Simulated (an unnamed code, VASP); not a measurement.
**One calculation of Te2Mo, two programs**

Contents of POSCAR:

```
Te2Mo
1.0
    3.5257475478      0.0000000000      0.0000000000
   -1.7628737739      3.0533869437      0.0000000000
    0.0000000000      0.0000000000     31.5341825584
Mo Te
1 2
Direct
    0.3333333333      0.6666666667      0.2854045759
    0.6666666667      0.3333333333      0.3425439551
    0.6666666667      0.3333333333      0.2282651968
```

Contents of INCAR.step1:

```
PREC = Accurate
ENCUT = 520
ISMEAR = 0
SIGMA = 0.01
LREAL = False
LASPH = True
NELM = 80
LDIPOL = True
IDIPOL = 3
DIPOL = 0.5 0.5 0.285
NBANDS = 20
GGA = PE
ALGO = Normal
EDIFF = 1E-4
LWAVE = True
LCHARG = False
```

INCAR.step2

```
PREC = Accurate
ENCUT = 520
EDIFF = 1E-6
ISMEAR = 0
SIGMA = 0.01
LREAL = False
LASPH = True
NELM = 80
ALGO = Normal
ISIF = 2
LWAVE = False
LCHARG = False
LDIPOL = True
IDIPOL = 3
DIPOL = 0.5 0.5 0.285
METAGGA = R2SCAN
LMIXTAU = True
NBANDS = 20
ISTART = 1
```

The input KPOINTS:

```
Automatic mesh
0
Gamma
  12 12 1
```

Input for the unnamed code:

```yaml
crystal:
  lattice:
    - [3.5257475478, 0.0, 0.0]
    - [-1.7628737739, 3.0533869437, 0.0]
    - [0.0, 0.0, 31.5341825584]
  atoms:
    - { symbol: Mo, position: [0.3333333333, 0.6666666667, 0.2854045759] }
    - { symbol: Te, position: [0.6666666667, 0.3333333333, 0.3425439551] }
    - { symbol: Te, position: [0.6666666667, 0.3333333333, 0.2282651968] }
  periodic: [true, true, false]
kpoints:
  mp_grid: { grid: [12, 12, 1] }
  band_path:
    path: [[0.0, 0.0, 0.0], [0.5, 0.0, 0.0], [0.3333333333, 0.3333333333, 0.0]]
    npoints: 1
hamiltonian:
  xc: r2scan
scf:
  occupations: { method: fixed }
  n_extra_bands: 4
output:
  forces: true
  stress: true
  eigenvalues: true
```

Change from the starting cell: hydrostatic strain -1.0%.

Alike in both runs: task single point; functional r2SCAN; k mesh 12 × 12 × 1; no spin polarisation.

```csv
,VASP,unnamed code
version,VASP 6.6.1,unnamed code
potentials or method,"VASP PAW PBE potentials, release 64 (Mo_sv, Te)","plane waves, PAW"
plane-wave cutoff (eV),520,500
occupations,"gaussian, width 0.01 eV",fixed
valence electrons in the cell,26,46
```

|  | VASP | unnamed code | unnamed code less VASP |
| --- | --- | --- | --- |
| gap on the k mesh at the Fermi level (eV) | 1.21 | 1.21 | -0.002 |
| rms of the force components (eV/Å) | 0.013 | 0.001 | -0.0119 |

VASP's potentials were made for PBE, not for r2SCAN. Atom by atom the forces differ by 0.012 eV/Å (rms over components). VASP's potentials hold 26 valence electrons a cell and the unnamed code's 46, so a difference there can come from the potentials and not from the codes.

Spin-orbit coupling is off throughout.

Run times:

- unnamed code: 19 s of wall time on 2 threads of an AMD EPYC 7R13 (Zen 3), started by `dft run input.yaml --threads 2 --pin off --max-ram 29491MiB --backend cpu --events-out ev --progress --plain --runs-dir out`.

Each run was timed once on a shared host, so it is rough. A time includes anything else that the run computed. The unnamed code was a development build. These times show the scale of the cost.
